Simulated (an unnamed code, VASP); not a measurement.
One calculation of Zr, two programs

```
Zr
1.0
     2.71354    0.00000    0.00000
     0.00000    2.71354    0.00000
     0.00000    0.00000    2.71354
Zr
1
Direct
  0.00000 0.00000 0.00000
```

Alike in both runs: task single point; functional LDA; k mesh 13 × 13 × 13; occupations fermi-dirac, width 0.1 eV; no spin polarisation.

```csv
,VASP,unnamed code
version,VASP 6.6.1,unnamed code
potentials or method,"VASP PAW LDA potentials, release 64 (Zr_sv), cutoff 520 eV","plane waves (420 eV) with PAW, scalar-relativistic"
valence electrons in the cell,12,12
```

VASP gave:

* pressure (GPa): 13.7

Q: Which values does the unnamed code return?

A: Pressure (GPa): 13.5.

LDA's correlation is that of Perdew and Zunger in VASP and of Perdew and Wang (1992) in the unnamed code.

How long it took:

- unnamed code: 0.7 s of wall time on 2 threads of an Arm Neoverse V1.

Each run was timed once on a shared host, so it is rough. A run may also have computed things that aren't shown. The unnamed code was a development build.
